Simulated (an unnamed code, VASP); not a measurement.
## One calculation of Rh, two programs

Contents of INCAR:

```
SYSTEM = Rh
PREC = Accurate
ENCUT = 600
EDIFF = 1E-6
ISMEAR = -1
SIGMA = 0.05
LREAL = .False.
LASPH = .True.
NELM = 80
ALGO = Normal
ISIF = 3
LWAVE = .False.
LCHARG = .False.
GGA = PE
IBRION = 2
NSW = 100
EDIFFG = -0.005
```

File KPOINTS:

```
regular mesh
0
Gamma
  16 16 16
  0 0 0
```

The input POSCAR:

```
Rh
1.0
    0.0000000000      1.7724100296      1.7724100296
    1.7724100296      0.0000000000      1.7724100296
    1.7724100296      1.7724100296      0.0000000000
Rh
1
Direct
    0.0000000000      0.0000000000      0.0000000000
```

Input for the unnamed code:

```yaml
crystal:
  lattice:
    - [0.0, 1.7724100296, 1.7724100296]
    - [1.7724100296, 0.0, 1.7724100296]
    - [1.7724100296, 1.7724100296, 0.0]
  atoms:
    - { symbol: Rh, position: [0.0, 0.0, 0.0] }
kpoints:
  mp_grid: { grid: [16, 16, 16] }
scf:
  occupations: { method: fermi_dirac, width: 0.05 }
hamiltonian:
  xc: pbe
  pseudopotentials: { kind: paw }
output:
  forces: true
  stress: true
relax:
  f_tol: 0.005
  max_steps: 80
  cell: {}
```

Alike in both runs: task relaxation of cell and atoms; functional PBE; k mesh 16 × 16 × 16; occupations fermi-dirac, width 0.05 eV; no spin polarisation.

|  | VASP | unnamed code |
| --- | --- | --- |
| version | VASP 6.6.1 | unnamed code |
| potentials or method | VASP PAW PBE potentials, release 64 (Rh_pv) | PAW with the unnamed code's default frozen-core files, scalar-relativistic |
| plane-wave cutoff (eV) | 600 | 420 |
| valence electrons in the cell | 15 | 17 |

```tsv
	VASP	unnamed code	unnamed code less VASP
relaxed volume (Å³/atom)	14.05	14.05	-0.002
relaxed cell length with the largest relative difference (Å)	2.709	2.709	-0.0001
```

VASP's potentials hold 15 valence electrons a cell and the unnamed code's 17, so a difference there can come from the potentials and not from the codes.

Noted on VASP's run: the volume moved by over 15 %.

Time and hardware:

|  | unnamed code | VASP |
| --- | --- | --- |
| wall time | 6 s | not given |
| run on | 1 thread | 1 core |
| processor | Intel Xeon 6975P-C (Granite Rapids) | AMD EPYC 7R13 |
| launch command | `dft run input.yaml --threads 1 --pin off --max-ram 2048MiB --backend cpu --events-out ev --progress --plain --runs-dir out` | `mpirun -np 1 vasp_std > vasp.out` |

Each time is that of a single run on a host shared with other jobs, which can slow it. The unnamed code's time covers its whole relaxation, of 9 steps. The unnamed code was a development build.
